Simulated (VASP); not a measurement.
## Li4Si: single point with PBE

Li4Si:

```
Li Si
1.0
     4.29229    0.00000    0.00000
    -2.14614    3.71723    0.00000
     0.00000    0.00000    5.80003
Li Si
4 1
Direct
  0.33333 0.66667 0.29527
  0.66667 0.33333 0.29527
  0.66667 0.33333 0.70473
  0.33333 0.66667 0.70473
  0.00000 0.00000 0.50000
```

The cell was generated, and may not be a known phase.

* Program: VASP 6.6.1
* Task: single point
* Functional: PBE
* Potentials or basis: VASP PAW PBE potentials, release 64 (Li_sv, Si)
* Cutoff: 750 eV
* k mesh: 5 × 5 × 3
* Occupations: gaussian, width 0.2 eV
* Spin: no spin polarisation
* Dipole correction: no
* Further INCAR settings: ALGO = Normal; EDIFF = 1e-06; NBANDS = 16

```json
{
 "Pressure": "0.1 GPa",
 "Largest force": "0.035 eV/Å",
 "Band gap on the k mesh": "zero (bands 8 and 9 overlap by 0.96 eV)"
}
```

Forces in eV/Å, atoms in the order of the input:
```
Li   0.000  0.000  0.035
Li   0.000  0.000  0.035
Li   0.000  0.000 -0.035
Li   0.000  0.000 -0.035
Si   0.000  0.000  0.000
```

Stress tensor (GPa, compression positive):
```
 0.29  0.00  0.00
 0.00  0.29  0.00
 0.00  0.00 -0.35
```

Levels at points of the mesh, in eV from the Fermi level:
```tsv
k point	band 5	band 6	band 7	band 8	band 9	band 10	band 11	band 12
(0.00, 0.00, 0.00)	-7.40	-1.27	-1.07	0.76	0.76	2.58	2.58	4.00
```

It used 26 s of CPU time on 1 thread of Intel(R) Xeon(R) Processor (Emerald Rapids) (shared host).

Caveat: the k points lie up to 0.36 Å⁻¹ apart, too coarse for converged energies and pressures of a metal.
